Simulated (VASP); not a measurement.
# Cu (Fm-3m) in VASP: single point with LDA

Aim: the single point of Cu with LDA.

Program: VASP 6.6.1. These are calculated values, not measurements. Logs are shortened: lines on timing, memory, paths and dates and some standing lists are left out, and cuts for length are marked.

### Step 1. The cell of the first run

Symmetry: Fm-3m, No. 225, cubic system. Conventional cell: a = 3.519 Å, b = 3.519 Å, c = 3.519 Å, α = 90.00°, β = 90.00°, γ = 90.00°. Within 3.3 Å of Cu (site symmetry m-3m) lie 12 Cu at 2.49 Å.

### Step 2. Single point, LDA

File INCAR:

```
ALGO = Normal ; EDIFF = 1E-6
ENCUT = 820 ; GGA_COMPAT = F
ISIF = 2 ; ISMEAR = -1
LASPH = T ; LCHARG = F
LREAL = F ; LWAVE = F
NBANDS = 16 ; NELM = 120
PREC = Accurate ; SIGMA = 0.1
```

File KPOINTS:

```
k-points
0
Gamma
  10 10 10
```

File POSCAR:

```
Cu
1.0
    0.0000000000      1.7593367487      1.7593367487
    1.7593367487      0.0000000000      1.7593367487
    1.7593367487      1.7593367487      0.0000000000
Cu
1
Direct
    0.0000000000      0.0000000000      0.0000000000
```

Potentials or basis: VASP PAW LDA potentials, release 64 (Cu_sv_GW).

Launch:

```bash
> cat potpaw_LDA.64/Cu_sv_GW/POTCAR > POTCAR
> mpirun -np 1 vasp_std > vasp.out
```

OUTCAR:

```text
EDIFF = 1E-6
   ENCUT = 820
   ISIF = 2
   ISMEAR = -1
   LASPH = T
   LREAL = F
   NELM = 120
   PREC = Accurate

 ion  position               nearest neighbor table
   1  0.000  0.000  0.000-

  LATTYP: Found a face centered cubic cell.
 ALAT       =     3.5186734974

  Lattice vectors:

 A1 = (   0.0000000000,   1.7593367487,   1.7593367487)
 A2 = (   1.7593367487,   0.0000000000,   1.7593367487)
 A3 = (   1.7593367487,   1.7593367487,   0.0000000000)

Analysis of symmetry for initial positions (statically):
=====================================================================
 Subroutine PRICEL returns:
 Original cell was already a primitive cell.

 Routine SETGRP: Setting up the symmetry group for a
 face centered cubic supercell.

 Subroutine GETGRP returns: Found 48 space group operations
 (whereof 48 operations were pure point group operations)
 out of a pool of 48 trial point group operations.

The static configuration has the point symmetry O_h .

Analysis of symmetry for dynamics (positions and initial velocities):
=====================================================================
 Subroutine PRICEL returns:
 Original cell was already a primitive cell.

 Routine SETGRP: Setting up the symmetry group for a
 face centered cubic supercell.

 Subroutine GETGRP returns: Found 48 space group operations
 (whereof 48 operations were pure point group operations)
 out of a pool of 48 trial point group operations.

The dynamic configuration has the point symmetry O_h .

 Subroutine INISYM returns: Found 48 space group operations
 (whereof 48 operations are pure point group operations),
 and found     1 'primitive' translations

----------------------------------------------------------------------------------------

                                     Primitive cell

  volume of cell :      10.8912

  direct lattice vectors                    reciprocal lattice vectors
     0.000000000  1.759336749  1.759336749    -0.284198008  0.284198008  0.284198008
     1.759336749  0.000000000  1.759336749     0.284198008 -0.284198008  0.284198008
     1.759336749  1.759336749  0.000000000     0.284198008  0.284198008 -0.284198008

  length of vectors
     2.488077891  2.488077891  2.488077891     0.492245390  0.492245390  0.492245390

  position of ions in fractional coordinates (direct lattice)
     0.000000000  0.000000000  0.000000000

  ion indices of the primitive-cell ions
   primitive index   ion index
                 1           1
[... 69 lines left out ...]
   LASPH  =      T    aspherical Exc in radial PAW
   ENCUT  =  820.0 eV  60.27 Ry    7.76 a.u.   5.81  5.81  5.81*2*pi/ulx,y,z
   NELM   =    120;   NELMIN=  2; NELMDL= -5     # of ELM steps
   EDIFF  = 0.1E-05   stopping-criterion for ELM
   LREAL  =      F    real-space projection
   EDIFFG = 0.1E-04   stopping-criterion for IOM
   NSW    =      0    number of steps for IOM
   IBRION =     -1    ionic relax: 0-MD 1-quasi-New 2-CG
   NFREE  =      0    steps in history (QN), initial steepest desc. (CG)
   ISIF   =      2    stress and relaxation
   ISYM   =      2    0-nonsym 1-usesym 2-fastsym
   POTIM  = 0.5000    time-step for ionic-motion
   TEBEG  =    0.0;   TEEND  =   0.0 temperature during run
   PSTRESS=    0.0 pullay stress
   NELECT =      19.0000    total number of electrons
   NUPDOWN=      -1.0000    fix difference up-down
   EMIN   =  10.00;   EMAX   =-10.00  energy-range for DOS
   EFERMI =   0.00;   METHOD = LEGACY
   ISMEAR =    -1;   SIGMA  =   0.10  broadening in eV -4-tet -1-fermi 0-gaus
   EFERMI_NEDOS =   21; number of points for ismear=-14 and -15
   IALGO  =     38    algorithm
   IMIX   =      4    mixing-type and parameters
     AMIX     =   0.40;   BMIX     =  1.00
     AMIX_MAG =   1.60;   BMIX_MAG =  1.00
  volume/ion in A,a.u.               =      10.89        73.50
  Fermi-wavevector in a.u.,A,eV,Ry     =   1.970760  3.724196 52.843596  3.883895
  Thomas-Fermi vector in A             =   2.993441
   LORBIT       =      0    0 simple, 1 ext, 2 COOP (PROOUT), +10 PAW based schemes
   GGA     = CA    functional components
   LHFCALC =     F    Hartree Fock is set to
   AEXX    =    0.0000 exact exchange contribution
   IVDW    =     0    specifies the selected vdW correction
   LEPSILON=     F    determine dielectric tensor
   LRPA    =     F    only Hartree local field effects (RPA)
 non-spin polarized calculation
  energy-cutoff  :      820.00
  volume of cell :       10.89
 maximum number of plane-waves:       589
   NGX = 11   NGY = 11   NGZ = 11

 number of electron      18.9999999 magnetization

 Free energy of the ion-electron system (eV)
  ---------------------------------------------------
  ext. energy  EPLUGINS =         0.00000000
  ---------------------------------------------------
  free energy    TOTEN  =        -4.85402435 eV

  energy without entropy =       -4.83868675  energy(sigma->0) =       -4.84635555

 E-fermi :   8.1743     XC(G=0): -14.3586

 val. band max:        8.0461318259   @ k =   0.5000   0.2000   0.1000
 cond. band min:       8.3719190590   @ k =   0.5000   0.3000   0.1000
 fundamental gap:      0.3257872331
 Fermi energy:         8.1742614747

 k-point     1 :       0.0000    0.0000    0.0000
  band No.  band energies     occupation
      1    -103.4844      2.00000
      2     -61.3596      2.00000
      3     -61.3596      2.00000
      4     -61.3596      2.00000
      5      -1.8089      2.00000
      6       4.9106      2.00000
[... 433 lines left out ...]
      3     -61.4093      2.00000
      4     -61.4048      2.00000
      5       2.7236      2.00000
      6       3.6843      2.00000
[... 8 lines left out ...]
     15      32.2568      0.00000
     16      47.3900      0.00000

 [... further k-points ...]

------------------------ aborting loop because EDIFF is reached ----------------------------------------

  FORCE on cell =-STRESS in cart. coord.  units (eV):
  Direction    XX          YY          ZZ          XY          YZ          ZX
  --------------------------------------------------------------------------------------
  -------------------------------------------------------------------------------------
  Total       -0.0528046     -0.0528046     -0.0528046     -0.0000000     -0.0000000     -0.0000000
  in kB       -7.7679295     -7.7679295     -7.7679295     -0.0000000     -0.0000000     -0.0000000
  external PRESSURE =      -7.7679295 kB  Pullay stress =       0.0000000 kB

 VOLUME and BASIS-vectors are now :
 -----------------------------------------------------------------------------
  energy-cutoff  :      820.00
  volume of cell :       10.89
      direct lattice vectors                 reciprocal lattice vectors
     0.000000000  1.759336749  1.759336749    -0.284198008  0.284198008  0.284198008
     1.759336749  0.000000000  1.759336749     0.284198008 -0.284198008  0.284198008
     1.759336749  1.759336749  0.000000000     0.284198008  0.284198008 -0.284198008

 POSITION                                       TOTAL-FORCE (eV/Angst)
 -----------------------------------------------------------------------------------
      0.00000      0.00000      0.00000         0.000000      0.000000      0.000000
 -----------------------------------------------------------------------------------
    total drift:                               -0.000000     -0.000000     -0.000000

  FREE ENERGIE OF THE ION-ELECTRON SYSTEM (eV)
  ---------------------------------------------------
  free  energy   TOTEN  =        -4.8540243541 eV

  energy  without entropy=       -4.8386867465  energy(sigma->0) =       -4.84635555
```

Run time: 11 s. Hardware: 1 thread of AMD EPYC 7R13 (Zen 3), shared host; peak memory 0.12 GiB.

Results:

```yaml
Free_energy: -4.8540 eV
Pressure: -0.8 GPa
Band_gap_on_the_k_mesh: zero (an odd number of electrons rules out a gap without spin polarisation)
```

Levels at points of the mesh, in eV from the Fermi level:
```tsv
k point	band 8	band 9	band 10	band 11	band 12	band 13
(0.00, 0.00, 0.00)	-3.26	-2.30	-2.30	23.40	26.49	26.49
(0.50, 0.00, 0.00)	-1.65	-1.65	-1.21	4.20	21.87	23.24
(0.50, 0.50, 0.00)	-1.49	-1.49	1.44	7.75	13.67	13.67
```

The gap in the log of VASP goes by the Fermi energy; the results here count the filled bands.